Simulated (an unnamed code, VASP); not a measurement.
# One calculation of Ta2N, two programs

```
CELL_PARAMETERS angstrom
3.06011 0.00000 0.00000
-1.53006 2.65013 0.00000
0.00000 0.00000 4.79434
ATOMIC_POSITIONS crystal
Ta 0.66667 0.33333 0.74621
Ta 0.33333 0.66667 0.25379
N 0.00000 0.00000 0.00000
```

Alike in both runs: functional LDA; k mesh 24 × 24 × 12; occupations fermi-dirac, width 0.15 eV; no spin polarisation.

The unnamed code relaxed the structure, and its values are those at the end. VASP's run is a single point on that final structure, the one shown.

|  | VASP | unnamed code |
| --- | --- | --- |
| version | VASP 6.6.1 | unnamed code |
| potentials or method | VASP PAW LDA potentials, release 64 (Ta_pv, N) | scalar-relativistic, plane waves, PAW |
| plane-wave cutoff (eV) | 520 | 420 |
| valence electrons in the cell | 27 | 31 |

```tsv
	VASP	unnamed code	unnamed code less VASP
gap on the k mesh at the Fermi level (eV)	none	none	-
pressure (GPa)	1.6	0.0	-1.56
rms of the force components (eV/Å)	0.023	0.000	-0.0230
```

The unnamed code warns that its potentials were made for another functional, while VASP's fit it. LDA's correlation is that of Perdew and Zunger in VASP and of Perdew and Wang (1992) in the unnamed code. A gap of «none» marks a metal or a gap that the smearing closes. VASP's potentials hold 27 valence electrons a cell and the unnamed code's 31, so a difference there can come from the potentials and not from the codes.

Spin-orbit coupling is off throughout.

How long it took:

- unnamed code: 35 s of wall time on 4 threads of an Arm Neoverse V1, started by `dft run input.yaml --threads 4 --pin off --max-ram 10240MiB --backend cpu --events-out ev --progress --plain --runs-dir out`.

Each run was timed once on a shared host, so it is rough. The unnamed code's time covers its whole relaxation, of 5 steps. The unnamed code was a development build.
